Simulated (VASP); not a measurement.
Write the native input for VASP 6.6.1 that does the following.

```yaml
Task: single point
Functional: PBE
Potentials_or_basis: VASP PAW PBE potentials, release 64 (Ca_sv, S, Ba_sv)
Cutoff: 520 eV
k_mesh: 6 × 6 × 4
Occupations: gaussian, width 0.01 eV
Spin: no spin polarisation
Dipole_correction: no
Further_INCAR_settings: ALGO = Normal; EDIFF = 1e-06; NBANDS = 24
```

The structure of BaCaS2 lies in POSCAR:

```
BaCaS2
1.0
    4.3392175919      0.0000000000      0.0000000000
    0.0000000000      4.3392175919      0.0000000000
    0.0000000000      0.0000000000      6.1264834477
Ca S Ba
1 2 1
Direct
    0.0000000000      0.0000000000      0.0000000000
    0.0000000000      0.0000000000      0.5000000000
    0.5000000000      0.5000000000      0.0000000000
    0.5000000000      0.5000000000      0.5000000000
```

One way to write it, as run:

INCAR

```
  ALGO = Normal
  EDIFF = 1E-6
  ENCUT = 520
  GGA = PE
  ISIF = 2
  ISMEAR = 0
  LASPH = True
  LCHARG = False
  LREAL = False
  LWAVE = False
  NBANDS = 24
  NELM = 100
  PREC = Accurate
  SIGMA = 0.01
```

KPOINTS

```
k-points
0
Gamma
  6 6 4
```

Potentials or basis: VASP PAW PBE potentials, release 64 (Ca_sv, S, Ba_sv).

Run with:

```console
$ cat potpaw_PBE.64/Ca_sv/POTCAR potpaw_PBE.64/S/POTCAR potpaw_PBE.64/Ba_sv/POTCAR > POTCAR
$ mpirun -np 1 vasp_std > vasp.out
```

Results of the run:

* Pressure: 0.5 GPa
* Band gap on the k mesh: 2.15 eV

Caveat: spin-orbit coupling is left out, which moves the levels of the heavy elements.

Run time: 98 s on 1 thread of Intel Xeon 8259CL, on a shared host, peak memory 0.27 GiB.
